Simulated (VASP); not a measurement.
# IrS in VASP: notebook, part 2 of 2

VASP 6.6.1.

## 4. Single point, PBE (atoms moved at random)

INCAR

```
SYSTEM = IrS
  ALGO = Normal
  EDIFF = 1E-6
  ENCUT = 500
  GGA = PE
  GGA_COMPAT = .False.
  ISIF = 2
  ISMEAR = -1
  LASPH = .True.
  LCHARG = .False.
  LREAL = .False.
  LWAVE = .False.
  NBANDS = 14
  NELM = 120
  PREC = Accurate
  SIGMA = 0.05
```

KPOINTS

```
k-points
0
Gamma
  9 9 6
  0 0 0
```

POSCAR

```
IrS
1.0
    3.4896986500      0.0000000000      0.0000000000
   -1.7448493200      3.0221676800      0.0000000000
    0.0000000000      0.0000000000      4.3456873700
Ir S
1 1
Direct
   -0.0073420000     -0.0136750000      0.4983430000
    0.6647170000      0.3295300000      0.0022470000
```

Potentials or basis: VASP PAW PBE potentials, release 64 (Ir, S).

Started as:

```sh
$ cat potpaw_PBE.64/Ir/POTCAR potpaw_PBE.64/S/POTCAR > POTCAR
$ mpirun -np 1 vasp_std > vasp.out
```

OUTCAR:

```text
SYSTEM = IrS
   EDIFF = 1E-6
   ENCUT = 500
   GGA = PE
   ISIF = 2
   ISMEAR = -1
   LASPH = .True.
   LREAL = .False.
   NELM = 120
   PREC = Accurate

 ion  position               nearest neighbor table
   1  0.993  0.986  0.498-   2 2.93   2 2.96   2 2.96   2 2.96   2 2.98   2 2.99
   2  0.665  0.330  0.002-   1 2.93   1 2.96   1 2.96   1 2.96   1 2.98   1 2.99

  LATTYP: Found a hexagonal cell.
 ALAT       =     3.4896986500
 C/A-ratio  =     1.2452901542

  Lattice vectors:

 A1 = (   3.4896986500,   0.0000000000,   0.0000000000)
 A2 = (  -1.7448493200,   3.0221676800,   0.0000000000)
 A3 = (   0.0000000000,   0.0000000000,   4.3456873700)

Analysis of symmetry for initial positions (statically):
=====================================================================
 Subroutine PRICEL returns:
 Original cell was already a primitive cell.

 Routine SETGRP: Setting up the symmetry group for a
 hexagonal supercell.

 Subroutine GETGRP returns: Found  1 space group operations
 (whereof  1 operations were pure point group operations)
 out of a pool of 24 trial point group operations.

The static configuration has the point symmetry C_1 .

Analysis of symmetry for dynamics (positions and initial velocities):
=====================================================================
 Subroutine PRICEL returns:
 Original cell was already a primitive cell.

 Routine SETGRP: Setting up the symmetry group for a
 hexagonal supercell.

 Subroutine GETGRP returns: Found  1 space group operations
 (whereof  1 operations were pure point group operations)
 out of a pool of 24 trial point group operations.

The dynamic configuration has the point symmetry C_1 .

 Subroutine INISYM returns: Found  1 space group operations
 (whereof  1 operations are pure point group operations),
 and found     1 'primitive' translations

----------------------------------------------------------------------------------------

                                     Primitive cell
[... 120 lines left out ...]
   LEPSILON=     F    determine dielectric tensor
   LRPA    =     F    only Hartree local field effects (RPA)
 non-spin polarized calculation
  energy-cutoff  :      500.00
  volume of cell :       45.83
 maximum number of plane-waves:      1180
 NGX is ok and might be reduce to    28
   NGX = 13   NGY = 13   NGZ = 15

 number of electron      14.9999999 magnetization

 Free energy of the ion-electron system (eV)
  ---------------------------------------------------
  ext. energy  EPLUGINS =         0.00000000
  ---------------------------------------------------
  free energy    TOTEN  =        -9.58618282 eV

  energy without entropy =       -9.55615497  energy(sigma->0) =       -9.57116889

 E-fermi :   3.6185     XC(G=0): -10.3003

 val. band max:        3.6091359672   @ k =  -0.1111  -0.4444   0.1667
 cond. band min:       3.6239353175   @ k =   0.0000   0.2222   0.0000
 fundamental gap:      0.0147993503
 Fermi energy:         3.6184724869

 k-point     1 :       0.0000    0.0000    0.0000
  band No.  band energies     occupation
      1      -9.5294      2.00000
      2       0.5421      2.00000
      3       0.6412      2.00000
      4       1.7230      2.00000
      5       1.7419      2.00000
      6       2.8780      2.00000
      7       2.9085      2.00000
      8       3.5389      1.66177
      9       4.0386      0.00045
     10       4.0858      0.00017
     11      11.6484      0.00000
     12      13.2887      0.00000
     13      13.3671      0.00000
     14      14.4190      0.00000
[... 377 lines left out ...]
      1      -8.5571      2.00000
      2      -0.9746      2.00000
      3       0.0035      2.00000
      4       1.3910      2.00000
      5       2.1359      2.00000
      6       2.5062      2.00000
      7       3.0051      1.99999
      8       3.8193      0.03539
      9       4.5561      0.00000
     10       6.0908      0.00000
     11       9.5066      0.00000
     12      10.6997      0.00000
     13      12.7153      0.00000
     14      14.6394      0.00000

 [... further k-points ...]

------------------------ aborting loop because EDIFF is reached ----------------------------------------

  FORCE on cell =-STRESS in cart. coord.  units (eV):
  Direction    XX          YY          ZZ          XY          YZ          ZX
  --------------------------------------------------------------------------------------
  -------------------------------------------------------------------------------------
  Total       -6.7666717     -7.0002565     -9.9279409      0.0065482      0.0000434     -0.0000167
  in kB     -236.5487884   -244.7144255   -347.0601923      0.2289099      0.0015162     -0.0005832
  external PRESSURE =    -276.1078021 kB  Pullay stress =       0.0000000 kB

 VOLUME and BASIS-vectors are now :
 -----------------------------------------------------------------------------
  energy-cutoff  :      500.00
  volume of cell :       45.83
      direct lattice vectors                 reciprocal lattice vectors
     3.489698650  0.000000000  0.000000000     0.286557695  0.165444162  0.000000000
    -1.744849320  3.022167680  0.000000000     0.000000000  0.330888325  0.000000000
     0.000000000  0.000000000  4.345687370     0.000000000  0.000000000  0.230113194

 POSITION                                       TOTAL-FORCE (eV/Angst)
 -----------------------------------------------------------------------------------
      1.74309      2.98084      2.16564        -0.002595     -0.059008     -0.134075
      1.74468      0.99589      0.00976         0.002595      0.059008      0.134075
 -----------------------------------------------------------------------------------
    total drift:                                0.000001     -0.000081      0.000094

  FREE ENERGIE OF THE ION-ELECTRON SYSTEM (eV)
  ---------------------------------------------------
  free  energy   TOTEN  =        -9.5861828212 eV

  energy  without entropy=       -9.5561549652  energy(sigma->0) =       -9.57116889
```

Wall time 2.5 min (1 thread of Intel Xeon 8259CL, shared host); peak memory 0.29 GiB.

Results:

```yaml
Free_energy: -9.5862 eV
Pressure: -27.6 GPa
Largest_force: 0.147 eV/Å
Band_gap_on_the_k_mesh: zero (an odd number of electrons rules out a gap without spin polarisation)
```

Forces on the atoms (eV/Å):
```
Ir  -0.003 -0.059 -0.134
S    0.003  0.059  0.134
```

Caveat: the cell differs from its parent crystal (atoms moved at random); the stress differs along the axes, from -35 to -24 GPa; spin-orbit coupling is left out, which moves the levels of the heavy elements; an odd number of electrons without spin polarisation forces a metal; a magnetic or distorted state may lie lower.

## 5. The runs side by side

```tsv
cell	gap on the mesh (eV)	pressure (GPa)
a = 3.536, b = 3.536, c = 4.403 Å, angles 90.0, 90.0, 120.0°, 2 atoms, atomic positions A	none	-27.2
a = 3.558, b = 3.558, c = 4.431 Å, angles 90.0, 90.0, 120.0°, 2 atoms, atomic positions A	none	-26.9
a = 3.490, b = 3.490, c = 4.346 Å, angles 90.0, 90.0, 120.0°, 2 atoms, atomic positions B	none	-27.6
```

Alike in all rows: task single point; level PBE; potentials or basis VASP PAW PBE potentials, release 64 (Ir, S); no spin polarisation; k mesh 9 × 9 × 6; cutoff (eV) 500; smearing fermi-dirac 0.05 eV.

Caveats: spin-orbit coupling is left out, which moves the levels of the heavy elements; an odd number of electrons without spin polarisation forces a metal; a magnetic or distorted state may lie lower; the stress differs along the axes, from -34 to -24 GPa (at least some runs); the stress differs along the axes, from -34 to -23 GPa (at least some runs); the stress differs along the axes, from -35 to -24 GPa (at least some runs).

Total energies depend on the potentials used, so only differences within one code and one set of settings carry meaning.

The gap in the log of VASP goes by the Fermi energy; the results here count the filled bands.